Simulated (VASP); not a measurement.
Wanted: the native input for a VASP 6.6.1 run.

- Task: single point
- Functional: PBE
- Dispersion: D3(BJ)
- Potentials or basis: VASP PAW PBE potentials, release 64 (B, N)
- Cutoff: 520 eV
- k mesh: 12 × 12 × 1
- Occupations: gaussian, width 0.05 eV
- Spin: no spin polarisation
- Dipole correction: yes
- Further INCAR settings: ALGO = Normal; EDIFF = 1e-06; NBANDS = 16; NELMDL = -8

The structure of BN lies in POSCAR:

```
BN
1.0
    2.5081782805      0.0000000000      0.0000000000
   -1.2540891402      2.1721461081      0.0000000000
    0.0000000000      0.0000000000     17.5000000000
B N
2 2
Direct
    0.3333333333      0.6666666667      0.2571428571
    1.0000000000      0.0000000000      0.4731428571
    0.6666666667      0.3333333333      0.2571428571
    0.6666666667      0.3333333333      0.4731428571
```

This cell differs from its parent crystal: layers slid over each other.

The input as run:

INCAR

```
SYSTEM = BN
  PREC = Accurate
  ENCUT = 520
  EDIFF = 1E-6
  ISMEAR = 0
  SIGMA = 0.05
  LREAL = .False.
  LASPH = .True.
  NELM = 120
  ALGO = Normal
  ISIF = 2
  LWAVE = .False.
  LCHARG = .False.
  LDIPOL = .True.
  IDIPOL = 3
  DIPOL = 0.5 0.5 0.365
  GGA = PE
  IVDW = 12
  NBANDS = 16
  GGA_COMPAT = .False.
  NELMDL = -8
```

KPOINTS

```
Automatic mesh
0
Gamma
  12 12 1
  0 0 0
```

Potentials or basis: VASP PAW PBE potentials, release 64 (B, N).

Command:

```console
$ cat potpaw_PBE.64/B/POTCAR potpaw_PBE.64/N/POTCAR > POTCAR
$ mpirun -np 1 vasp_std > vasp.out
```

Results of the run:

The largest force is 0.020 eV/Å. The band gap on the k mesh is 4.35 eV (least direct gap 4.54 eV) and the dispersion energy per atom is -0.097 eV.

Caveat: the cell differs from its parent crystal (layers slid over each other).

Run time: 75 s on 1 thread of Intel Xeon 8481C (shared host), peak memory 0.23 GiB.
